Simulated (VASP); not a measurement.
A run of VASP 6.6.1:

Contents of POSCAR:

```
SrO
1.0
    0.0000000000      2.5803147778      2.5803147778
    2.5803147778      0.0000000000      2.5803147778
    2.5803147778      2.5803147778      0.0000000000
Sr O
1 1
Direct
    0.5000000000      0.5000000000      0.5000000000
    0.0000000000      0.0000000000      0.0000000000
```

Contents of INCAR.step1:

```
SYSTEM = SrO
  PREC = Accurate
  ENCUT = 660
  ISMEAR = -1
  SIGMA = 0.05
  LREAL = .False.
  LASPH = .True.
  NELM = 120
  NBANDS = 15
  GGA = PE
  ALGO = Normal
  EDIFF = 1E-5
  LWAVE = .True.
  LCHARG = .False.
  GGA_COMPAT = .False.
```

Contents of INCAR.step2:

```
SYSTEM = SrO
  PREC = Accurate
  ENCUT = 660
  EDIFF = 1E-6
  ISMEAR = -1
  SIGMA = 0.05
  LREAL = .False.
  LASPH = .True.
  NELM = 120
  ALGO = Normal
  ISIF = 2
  LWAVE = .False.
  LCHARG = .True.
  METAGGA = R2SCAN
  LMIXTAU = .True.
  LELF = .True.
  LVHAR = .True.
  NBANDS = 15
  ISTART = 1
  GGA_COMPAT = .False.
```

File KPOINTS:

```
Automatic mesh
0
Gamma
  12 12 12
  0 0 0
```

Potentials or basis: VASP PAW PBE potentials, release 64 (Sr_sv, O).

Command:

```sh
$ cat potpaw_PBE.64/Sr_sv/POTCAR potpaw_PBE.64/O/POTCAR > POTCAR
$ cp INCAR.step1 INCAR
$ mpirun -np 1 vasp_std > vasp.out
$ cp INCAR.step2 INCAR
$ mpirun -np 1 vasp_std > vasp.out
```

Hardware: 1 thread of Intel Xeon 8481C (shared host).

**Question.** How long does it take, and how much memory?

**Answer.** It took 2.7 min on 1 thread of Intel Xeon 8481C, on a shared host, peak memory 0.22 GiB. Counts: k points 72.
